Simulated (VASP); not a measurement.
Input of a VASP 6.6.1 run:

File INCAR:

```
SYSTEM = BaHgI4
  PREC = Accurate
  ENCUT = 500
  EDIFF = 1E-6
  ISMEAR = 0
  SIGMA = 0.15
  LREAL = .FALSE.
  LASPH = .TRUE.
  NELM = 120
  ALGO = Normal
  ISIF = 2
  LWAVE = .FALSE.
  LCHARG = .FALSE.
  GGA = PE
  NBANDS = 34
  GGA_COMPAT = .FALSE.
```

Contents of KPOINTS:

```
regular mesh
0
G
  2 2 2
  0 0 0
```

Contents of POSCAR:

```
BaHgI4
1.0
    5.6703951464      0.0000000000      0.0000000000
    0.0000000000      5.6703951464      0.0000000000
    0.0000000000      0.0000000000      8.1318238701
Ba Hg I
1 1 4
Direct
    0.0000000000      0.0000000000      0.5000000000
    0.5000000000      0.5000000000      0.0000000000
    0.0000000000      0.5000000000      0.2333638237
    0.5000000000      0.0000000000      0.2333638237
    0.0000000000      0.5000000000      0.7666361763
    0.5000000000      0.0000000000      0.7666361763
```

Potentials or basis: VASP PAW PBE potentials, release 64 (Ba_sv, Hg, I).

Run with:

```sh
$ cat potpaw_PBE.64/Ba_sv/POTCAR potpaw_PBE.64/Hg/POTCAR potpaw_PBE.64/I/POTCAR > POTCAR
$ mpirun -np 1 vasp_std > vasp.out
```

Question: Predict the pressure.

Answer: 0.3 GPa.

Question: Predict the largest force.

Answer: 0.025 eV/Å.

Question: What does it give for the band gap on the k mesh?

Answer: Zero (bands 25 and 26 overlap by 0.13 eV).

Forces on the atoms (eV/Å):
```
Ba   0.000  0.000  0.000
Hg   0.000  0.000  0.000
I    0.000  0.000 -0.025
I    0.000  0.000 -0.025
I    0.000  0.000  0.025
I    0.000  0.000  0.025
```

Caveat: the k points lie up to 0.55 Å⁻¹ apart; spin-orbit coupling is left out, which moves the levels of the heavy elements.

Cost: the PBE single point behind this (6 atoms in its input) needed 2.3 min (wall time) on one MPI rank of Intel Xeon 8481C. The host was shared, so the time is rough.
